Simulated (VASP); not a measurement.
# Si23H4O48 (a cell with a defect) in VASP: further runs

Si23H4O48 (a cell with a defect) is run at these levels: PBE+D3(BJ); tasks: single point.

Program: VASP 6.6.1. These are calculated values, not measurements. Logs are shortened: lines on timing, memory, paths and dates and some standing lists are left out, and cuts for length are marked.

### Step 1. The cell of the first run

The cell holds a defect, 75 atoms: a = 9.832 Å, b = 9.832 Å, c = 10.818 Å, α = 90.00°, β = 90.00°, γ = 120.00°.

### Step 2. Single point, PBE+D3(BJ)

INCAR reads:

```
SYSTEM = Si23H4O48
  PREC = Accurate
  ENCUT = 520
  EDIFF = 1E-6
  ISMEAR = 0
  SIGMA = 0.02
  LREAL = Auto
  LASPH = .TRUE.
  NELM = 80
  ALGO = Normal
  ISIF = 2
  LWAVE = .FALSE.
  LCHARG = .TRUE.
  GGA = PE
  IVDW = 12
  LELF = .TRUE.
  LVHAR = .TRUE.
  NBANDS = 235
```

KPOINTS reads:

```
regular mesh
0
G
  1 1 1
  0 0 0
```

POSCAR reads:

```
Si23H4O48
1.0
    9.8316000000      0.0000000000      0.0000000000
   -4.9158000000      8.5144150000      0.0000000000
    0.0000000000      0.0000000000     10.8182000000
Si O H
23 48 4
Direct
    0.2668430000      0.0009767400      0.1634700000
    0.0028516000      0.2703680000      0.3357050000
    0.2306050000      0.2354080000      0.0001007300
    0.2653480000      0.9977494000      0.6636500000
    0.9932126000      0.2663560000      0.8350300000
    0.2323110000      0.2285110000      0.5017520000
    0.2682820000      0.5027390000      0.1672110000
    0.9997803800      0.7676140000      0.3331480000
    0.2338640000      0.7330290000      0.9966533000
    0.9989205000      0.7666930000      0.8327140000
    0.2344290000      0.7356140000      0.4976220000
    0.7692410000      0.0042952000      0.1672390000
    0.4984520000      0.2670890000      0.3326380000
    0.7266420000      0.2320240000      0.0002954000
    0.7657180000      0.0012322000      0.6669000000
    0.4945750000      0.2657660000      0.8320270000
    0.7327730000      0.2338080000      0.4992370000
    0.7651740000      0.5008340000      0.1672980000
    0.5011880000      0.7703670000      0.3320530000
    0.7350830000      0.7369020000      0.0012113000
    0.7631940000      0.4995590000      0.6663380000
    0.5046480000      0.7692100000      0.8316280000
    0.7327490000      0.7354920000      0.4996880000
    0.0687650000      0.2066210000      0.4462400000
    0.2961240000      0.3658270000      0.1099080000
    0.1402060000      0.4347450000      0.2786630000
    0.2024600000      0.0698960000      0.0553950000
    0.3623780000      0.2944360000      0.3913610000
    0.4306990000      0.1384180000      0.2213530000
    0.0654320000      0.2098730000      0.9457150000
    0.3038820000      0.3517710000      0.6166480000
    0.1356700000      0.4290170000      0.7780800000
    0.1997120000      0.0574320000      0.5499300000
    0.3584550000      0.2958220000      0.8879650000
    0.4284840000      0.1364520000      0.7217280000
    0.0679010000      0.7063220000      0.4438320000
    0.2991160000      0.8684090000      0.1031500000
    0.1368330000      0.9300380000      0.2735220000
    0.2040780000      0.5698520000      0.0580140000
    0.3639780000      0.7993980000      0.3865800000
    0.4342950000      0.6406840000      0.2215190000
    0.0677460000      0.7049810000      0.9423610000
    0.2993620000      0.8643310000      0.6090240000
    0.1350350000      0.9300380000      0.7738950000
    0.2058530000      0.5699500000      0.5554350000
    0.3593880000      0.7870590000      0.8833780000
    0.4574520000      0.6484340000      0.7143040000
    0.5683340000      0.2046660000      0.4411890000
    0.7907210000      0.3628830000      0.1097040000
    0.6344730000      0.4331810000      0.2768560000
    0.7032200000      0.0691220000      0.0573170000
    0.8658290000      0.2991990000      0.3913950000
    0.9337440000      0.1415760000      0.2241200000
    0.5617480000      0.2046160000      0.9436860000
    0.7914020000      0.3622690000      0.6109670000
    0.6303510000      0.4323090000      0.7751710000
    0.7053660000      0.0690910000      0.5554790000
    0.8539980000      0.2927100000      0.8882170000
    0.9307640000      0.1366270000      0.7244910000
    0.5684650000      0.7078670000      0.4422990000
    0.7990200000      0.8685060000      0.1101390000
    0.6394420000      0.9356300000      0.2772850000
    0.7054800000      0.5714430000      0.0574340000
    0.8637870000      0.7971160000      0.3899890000
    0.9305870000      0.6356190000      0.2243800000
    0.5697540000      0.7090080000      0.9453830000
    0.7944690000      0.8645580000      0.6107280000
    0.6368080000      0.9393260000      0.7782680000
    0.7041320000      0.5699330000      0.5561050000
    0.8633810000      0.7966100000      0.8896810000
    0.9285160000      0.6335080000      0.7246220000
    0.4522990000      0.5477660000      0.7253400000
    0.2297450000      0.3561110000      0.6755540000
    0.3027980000      0.5849670000      0.5956360000
    0.1119219000      0.4912166900      0.6907359100
```

Potentials or basis: VASP PAW PBE potentials, release 64 (Si, O, H).

Launch:

```sh
> cat potpaw_PBE.64/Si/POTCAR potpaw_PBE.64/O/POTCAR potpaw_PBE.64/H/POTCAR > POTCAR
> mpirun -np 1 vasp_gam > vasp.out
```

OUTCAR:

```text
SYSTEM = Si23H4O48
   PREC = Accurate
   ENCUT = 520
   EDIFF = 1E-6
   ISMEAR = 0
   LREAL = Auto
   LASPH = .TRUE.
   NELM = 80
   ISIF = 2
   GGA = PE
   IVDW = 12
 IVDW          = 12

 ion  position               nearest neighbor table
   1  0.267  0.001  0.163-  29 1.62  37 1.62  38 1.63  27 1.63   3 3.06  13 3.07   9 3.07   8 3.08

   2  0.003  0.270  0.336-  26 1.62  52 1.62  24 1.63  53 1.63  17 3.06   7 3.06   6 3.07  12 3.07

   3  0.231  0.235  0.000-  27 1.62  30 1.62  25 1.63  34 1.63   7 3.06  16 3.06   1 3.06   5 3.07

   4  0.265  0.998  0.664-  43 1.62  35 1.62  33 1.63  44 1.63   6 3.01  11 3.03  16 3.07  10 3.07

   5  0.993  0.266  0.835-  58 1.62  30 1.62  59 1.63  32 1.63  15 3.05  14 3.05   3 3.07
   6  0.232  0.229  0.502-  24 1.63  28 1.63  31 1.63  33 1.63   4 3.01  13 3.06   2 3.07
   7  0.268  0.503  0.167-  41 1.62  25 1.62  26 1.63  39 1.63  19 3.05   3 3.06   2 3.06   9 3.07
[... 77 lines left out ...]
  70  0.863  0.797  0.890-  10 1.62  20 1.63
  71  0.929  0.634  0.725-  21 1.62  10 1.63
  72  0.452  0.548  0.725-  47 0.97
  73  0.230  0.356  0.676-  31 0.99
  74  0.303  0.585  0.596-  45 0.99
  75  0.112  0.491  0.691-  32 1.21

  LATTYP: Found a hexagonal cell.
 ALAT       =     9.8316000000
 C/A-ratio  =     1.1003498922

  Lattice vectors:

 A1 = (   9.8316000000,   0.0000000000,   0.0000000000)
 A2 = (  -4.9158000000,   8.5144150000,   0.0000000000)
 A3 = (   0.0000000000,   0.0000000000,  10.8182000000)

Analysis of symmetry for initial positions (statically):
=====================================================================
 Subroutine PRICEL returns:
 Original cell was already a primitive cell.

 Routine SETGRP: Setting up the symmetry group for a
 hexagonal supercell.

 Subroutine GETGRP returns: Found  1 space group operations
 (whereof  1 operations were pure point group operations)
 out of a pool of 24 trial point group operations.

The static configuration has the point symmetry C_1 .

Analysis of symmetry for dynamics (positions and initial velocities):
=====================================================================
 Subroutine PRICEL returns:
 Original cell was already a primitive cell.

 Routine SETGRP: Setting up the symmetry group for a
 hexagonal supercell.

 Subroutine GETGRP returns: Found  1 space group operations
 (whereof  1 operations were pure point group operations)
 out of a pool of 24 trial point group operations.

The dynamic configuration has the point symmetry C_1 .

 Subroutine INISYM returns: Found  1 space group operations
 (whereof  1 operations are pure point group operations),
 and found     1 'primitive' translations

----------------------------------------------------------------------------------------

                                     Primitive cell

  volume of cell :     905.5950

  direct lattice vectors                    reciprocal lattice vectors
     9.831600000  0.000000000  0.000000000     0.101712844  0.058723941  0.000000000
    -4.915800000  8.514415000  0.000000000     0.000000000  0.117447881  0.000000000
     0.000000000  0.000000000 10.818200000     0.000000000  0.000000000  0.092436819

  length of vectors
     9.831600000  9.831599688 10.818200000     0.117447877  0.117447881  0.092436819

  position of ions in fractional coordinates (direct lattice)
     0.266843000  0.000976740  0.163470000
     0.002851600  0.270368000  0.335705000
     0.230605000  0.235408000  0.000100730
     0.265348000  0.997749400  0.663650000
     0.993212600  0.266356000  0.835030000
     0.232311000  0.228511000  0.501752000
[... 67 lines left out ...]
     0.302798000  0.584967000  0.595636000
     0.111921900  0.491216690  0.690735910

  ion indices of the primitive-cell ions
   primitive index   ion index
                 1           1
                 2           2
                 3           3
                 4           4
                 5           5
                 6           6
[... 67 lines left out ...]
                74          74
                75          75

[... 47 lines left out ...]
   PSTRESS=    0.0 pullay stress
   NELECT =     384.0000    total number of electrons
   NUPDOWN=      -1.0000    fix difference up-down
   EMIN   =  10.00;   EMAX   =-10.00  energy-range for DOS
   EFERMI =   0.00;   METHOD = LEGACY
   ISMEAR =     0;   SIGMA  =   0.02  broadening in eV -4-tet -1-fermi 0-gaus
   EFERMI_NEDOS =   21; number of points for ismear=-14 and -15
   IALGO  =     38    algorithm
   IMIX   =      4    mixing-type and parameters
     AMIX     =   0.40;   BMIX     =  1.00
     AMIX_MAG =   1.60;   BMIX_MAG =  1.00
  volume/ion in A,a.u.               =      12.07        81.48
  Fermi-wavevector in a.u.,A,eV,Ry     =   1.229912  2.324196 20.581296  1.512683
  Thomas-Fermi vector in A             =   2.364781
   LORBIT       =      0    0 simple, 1 ext, 2 COOP (PROOUT), +10 PAW based schemes
   GGA     = PE    functional components
   LHFCALC =     F    Hartree Fock is set to
   AEXX    =    0.0000 exact exchange contribution
   IVDW    =    12    specifies the selected vdW correction
   LEPSILON=     F    determine dielectric tensor
   LRPA    =     F    only Hartree local field effects (RPA)
 non-spin polarized calculation
 Gauss-broadening in eV      SIGMA  =   0.02
  energy-cutoff  :      520.00
  volume of cell :      905.60
 maximum number of plane-waves:     12195
 NGX is ok and might be reduce to    80

 number of electron     384.0000016 magnetization

 Free energy of the ion-electron system (eV)
  ---------------------------------------------------
  ext. energy  EPLUGINS =         0.00000000
  ---------------------------------------------------
  free energy    TOTEN  =      -572.94892682 eV

  energy without entropy =     -572.94892682  energy(sigma->0) =     -572.94892682

 E-fermi :   1.1917     XC(G=0):  -9.2433

 val. band max:        1.0619775436   @ k =   0.0000   0.0000   0.0000
 cond. band min:       6.7593666210   @ k =   0.0000   0.0000   0.0000
 fundamental gap:      5.6973890774
 Fermi energy:         1.1916808479

 k-point     1 :       0.0000    0.0000    0.0000
  band No.  band energies     occupation
      1     -18.3466      2.00000
      2     -17.9420      2.00000
      3     -17.9048      2.00000
      4     -17.8708      2.00000
      5     -17.8611      2.00000
      6     -17.8262      2.00000
[... 196 lines left out ...]
    203       9.7841      0.00000
    204       9.8262      0.00000
 [bands above 204 left out]

------------------------ aborting loop because EDIFF is reached ----------------------------------------

 Edisp (eV)  -10.20596

 E8    (eV) :    -3.4096

  FORCE on cell =-STRESS in cart. coord.  units (eV):
  Direction    XX          YY          ZZ          XY          YZ          ZX
  --------------------------------------------------------------------------------------
  -------------------------------------------------------------------------------------
  Total       1.67253     4.79405    -0.67853     1.05174     0.90394    -1.59163
  in kB       2.95903     8.48163    -1.20046     1.86073     1.59925    -2.81591
  external pressure =        3.41 kB  Pullay stress =        0.00 kB

 VOLUME and BASIS-vectors are now :
 -----------------------------------------------------------------------------
  energy-cutoff  :      520.00
  volume of cell :      905.60
      direct lattice vectors                 reciprocal lattice vectors
     9.831600000  0.000000000  0.000000000     0.101712844  0.058723941  0.000000000
    -4.915800000  8.514415000  0.000000000     0.000000000  0.117447881  0.000000000
     0.000000000  0.000000000 10.818200000     0.000000000  0.000000000  0.092436819

 POSITION                                       TOTAL-FORCE (eV/Angst)
 -----------------------------------------------------------------------------------
      2.61869      0.00832      1.76845         0.015442      0.015039     -0.055592
     -1.30104      2.30203      3.63172        -0.000224     -0.036872     -0.035861
      1.11000      2.00436      0.00109        -0.109802      0.000832     -0.081939
     -2.29594      8.49525      7.17950        -0.042212      0.089676      0.074690
      8.45552      2.26787      9.03352         0.105713      0.442222     -0.259769
      1.16067      1.94564      5.42805         0.008542      0.023101      0.029880
[... 67 lines left out ...]
      0.10141      4.98065      6.44371         0.256283     -0.040824      0.156371
     -1.31435      4.18242      7.47252         1.947534     -1.690151      2.657993
 -----------------------------------------------------------------------------------
    total drift:                               -0.020230      0.002910     -0.013909

  FREE ENERGIE OF THE ION-ELECTRON SYSTEM (eV)
  ---------------------------------------------------
  free  energy   TOTEN  =      -583.1548848381 eV

  energy  without entropy=     -583.1548848381  energy(sigma->0) =     -583.15488484
```

Wall time 14 min (1 thread of AMD EPYC 7R43 (Zen 3), shared host); peak memory 0.86 GiB.

What came out:

```yaml
Free_energy: -583.1549 eV
Pressure: 0.3 GPa
Largest_force: 3.728 eV/Å
Band_gap_on_the_k_mesh: 5.70 eV
Dispersion_energy_per_atom: -0.136 eV
```

Forces on the atoms (eV/Å):
```
Si   0.015  0.015 -0.056
Si   0.000 -0.037 -0.036
Si  -0.110  0.001 -0.082
Si  -0.042  0.090  0.075
Si   0.106  0.442 -0.260
Si   0.009  0.023  0.030
Si   0.013 -0.024 -0.098
Si  -0.070  0.040 -0.083
Si   0.009 -0.069 -0.053
Si  -0.003  0.022  0.067
Si  -0.246  0.484 -0.207
Si   0.017  0.021 -0.062
Si  -0.014  0.015 -0.017
Si   0.056  0.010 -0.089
Si   0.080  0.085  0.083
Si  -0.029  0.016  0.049
Si  -0.010 -0.053  0.018
Si   0.014 -0.030 -0.040
Si   0.106  0.023 -0.084
Si  -0.018 -0.010 -0.012
Si  -0.035 -0.029  0.046
Si  -0.067  0.020  0.022
Si   0.008  0.003  0.046
O   -0.012  0.018 -0.010
O    0.000  0.018  0.036
O   -0.004  0.013  0.046
O    0.033 -0.022  0.032
O   -0.007 -0.007 -0.009
O    0.000  0.005  0.017
O    0.071 -0.092  0.129
O    0.100 -0.008 -0.139
O   -1.643  1.661 -2.906
O    0.022 -0.035 -0.008
O    0.041 -0.008 -0.001
O   -0.007 -0.030 -0.036
O    0.098 -0.043  0.077
O   -0.005  0.004  0.022
O    0.008 -0.025  0.030
O    0.014  0.013  0.048
O   -0.063 -0.105  0.119
O   -0.003  0.029  0.040
O   -0.025  0.024 -0.007
O    0.046 -0.149 -0.064
O    0.028 -0.004 -0.035
O   -0.218 -0.344  0.367
O    0.002  0.020  0.006
O   -0.029  0.048 -0.079
O    0.000  0.001  0.002
O   -0.020  0.014  0.033
O    0.004  0.006  0.013
O    0.011 -0.029  0.038
O    0.002  0.015  0.011
O   -0.003  0.016  0.023
O   -0.026 -0.003 -0.001
O    0.013  0.020 -0.024
O    0.020  0.017 -0.026
O   -0.023  0.006 -0.034
O   -0.142 -0.074  0.101
O   -0.060 -0.181 -0.073
O   -0.045  0.001 -0.009
O   -0.002 -0.004  0.011
O   -0.022 -0.025  0.033
O    0.010  0.002  0.012
O    0.010 -0.009  0.005
O    0.012  0.025  0.035
O    0.006  0.001 -0.003
O    0.001 -0.047 -0.042
O   -0.015 -0.019 -0.002
O    0.011  0.004 -0.011
O    0.003 -0.014 -0.007
O    0.021 -0.002 -0.042
H    0.011 -0.106 -0.012
H   -0.219  0.076  0.220
H    0.256 -0.041  0.156
H    1.948 -1.690  2.658
```

Levels at points of the mesh, in eV from the valence-band top:
| k point | band 189 | band 190 | band 191 | band 192 | band 193 | band 194 | band 195 | band 196 |
| --- | --- | --- | --- | --- | --- | --- | --- | --- |
| (0.00, 0.00, 0.00) | -0.15 | -0.11 | -0.03 | 0.00 | 5.70 | 7.53 | 7.72 | 7.88 |

Caveat: the k points lie up to 0.74 Å⁻¹ apart.

### Step 3. Single point, PBE+D3(BJ)

INCAR reads:

```
ALGO     = Normal         # electronic algorithm
EDIFF    = 1E-7           # SCF threshold, eV
ENCUT    = 520            # plane-wave cutoff, eV
GGA      = PE             # functional
ISIF     = 2              # what is computed and relaxed
ISMEAR   = 0              # smearing method
IVDW     = 12             # dispersion correction
LASPH    = T              # aspherical terms in the spheres
LCHARG   = T              # write CHGCAR
LELF     = T              # ELF
LREAL    = Auto         
LVHAR    = T            
LWAVE    = F              # write WAVECAR
NBANDS   = 235            # bands
NELM     = 100            # most SCF steps
PREC     = Accurate       # precision mode
SIGMA    = 0.02           # smearing width, eV
```

KPOINTS reads:

```
k-points
0
Gamma
  1 1 1
```

POSCAR, as its differences from that of step 2:

```diff
@@ -82,2 +82,2 @@
     0.3027980000      0.5849670000      0.5956360000
-    0.1119219000      0.4912166900      0.6907359100
+    0.1095667100      0.4973852600      0.6820736800
```

Potentials or basis: VASP PAW PBE potentials, release 64 (Si, O, H).

Launch:

```sh
> cat potpaw_PBE.64/Si/POTCAR potpaw_PBE.64/O/POTCAR potpaw_PBE.64/H/POTCAR > POTCAR
> mpirun -np 1 vasp_gam > vasp.out
```

It took 16 min on 1 thread of AMD EPYC 7R43 (Zen 3), shared host; peak memory 0.87 GiB.

It converged, with:

```yaml
Free_energy: -582.7296 eV
Pressure: 0.3 GPa
Largest_force: 3.589 eV/Å
Band_gap_on_the_k_mesh: 5.46 eV
Dispersion_energy_per_atom: -0.137 eV
```

Forces in eV/Å, atoms in the order of the input:
```
Si   0.013  0.028 -0.093
Si   0.004 -0.072 -0.061
Si  -0.182  0.009 -0.138
Si  -0.084  0.148  0.119
Si   0.214  0.753 -0.411
Si   0.017  0.040  0.069
Si   0.012 -0.040 -0.164
Si  -0.110  0.057 -0.139
Si   0.015 -0.106 -0.087
Si   0.004  0.026  0.108
Si  -0.395  0.822 -0.347
Si   0.019  0.035 -0.101
Si  -0.019  0.018 -0.029
Si   0.099  0.027 -0.149
Si   0.125  0.145  0.140
Si  -0.044  0.020  0.082
Si  -0.010 -0.077  0.030
Si   0.015 -0.049 -0.066
Si   0.182  0.029 -0.143
Si  -0.022 -0.008 -0.021
Si  -0.061 -0.047  0.077
Si  -0.086  0.019  0.040
Si   0.020  0.015  0.076
O   -0.021  0.028 -0.017
O    0.003  0.034  0.064
O   -0.011  0.022  0.078
O    0.050 -0.037  0.053
O   -0.005 -0.007 -0.015
O    0.003  0.004  0.027
O    0.122 -0.164  0.221
O    0.141 -0.013 -0.217
O   -1.630  1.532 -2.806
O    0.037 -0.057 -0.011
O    0.072 -0.012 -0.005
O   -0.007 -0.052 -0.058
O    0.167 -0.076  0.131
O   -0.006  0.010  0.038
O    0.006 -0.042  0.054
O    0.021  0.021  0.080
O   -0.102 -0.171  0.199
O   -0.004  0.045  0.069
O   -0.038  0.037 -0.011
O    0.078 -0.246 -0.107
O    0.041 -0.010 -0.056
O   -0.390 -0.573  0.626
O    0.006  0.034  0.006
O   -0.036  0.051 -0.127
O    0.003 -0.001  0.005
O   -0.031  0.027  0.057
O    0.003  0.008  0.022
O    0.013 -0.047  0.063
O    0.006  0.029  0.016
O   -0.004  0.022  0.039
O   -0.040 -0.005 -0.002
O    0.022  0.036 -0.038
O    0.029  0.027 -0.042
O   -0.040  0.009 -0.057
O   -0.231 -0.114  0.162
O   -0.099 -0.298 -0.123
O   -0.076 -0.005 -0.012
O   -0.003 -0.006  0.021
O   -0.039 -0.041  0.056
O    0.012  0.004  0.019
O    0.020 -0.013  0.006
O    0.021  0.038  0.057
O    0.011  0.000 -0.004
O    0.004 -0.073 -0.067
O   -0.028 -0.037 -0.007
O    0.014  0.007 -0.019
O    0.007 -0.020 -0.013
O    0.034 -0.005 -0.072
H   -0.004 -0.116 -0.006
H   -0.325  0.104  0.312
H    0.356 -0.070  0.257
H    2.144 -1.606  2.361
```

Stress tensor (GPa, compression positive):
```
 0.26  0.15 -0.26
 0.15  0.83  0.20
-0.26  0.20 -0.22
```

Levels at points of the mesh, in eV from the valence-band top:
```tsv
k point	band 188	band 189	band 190	band 191	band 192	band 193	band 194	band 195	band 196	band 197
(0.00, 0.00, 0.00)	-0.38	-0.34	-0.26	-0.22	0.00	5.46	6.92	7.50	7.61	7.79
```

Caveat: the k points lie up to 0.74 Å⁻¹ apart.
